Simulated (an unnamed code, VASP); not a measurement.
**One calculation of Mo, two programs**

```
CELL_PARAMETERS angstrom
0.00000 1.94136 1.94136
1.94136 0.00000 1.94136
1.94136 1.94136 0.00000
ATOMIC_POSITIONS crystal
Mo 0.00000 0.00000 0.00000
```

Alike in both runs: task single point; functional LDA; k mesh 15 × 15 × 15; occupations fermi-dirac, width 0.1 eV; no spin polarisation.

|  | VASP | unnamed code |
| --- | --- | --- |
| version | VASP 6.6.1 | unnamed code |
| potentials or method | VASP PAW LDA potentials, release 64 (Mo_sv), cutoff 520 eV | plane waves (420 eV) with PAW, scalar-relativistic |
| valence electrons in the cell | 14 | 14 |

The unnamed code gave:

- pressure (GPa): 12.4

Q: What did VASP give for the same quantities?

A: Pressure (GPa): 13.7.

LDA's correlation is that of Perdew and Zunger in VASP and of Perdew and Wang (1992) in the unnamed code.

Run times:

|  | VASP | unnamed code |
| --- | --- | --- |
| wall time | not given | 0.77 s |
| run on | 1 core | 2 threads |
| processor | AMD EPYC 7R13 | Arm Neoverse V1 |
| launch command | `mpirun -np 1 vasp_std > vasp.out` | not recorded |

Each time is that of a single run on a host shared with other jobs, which can slow it. A time includes anything else that the run computed. The unnamed code was a development build.
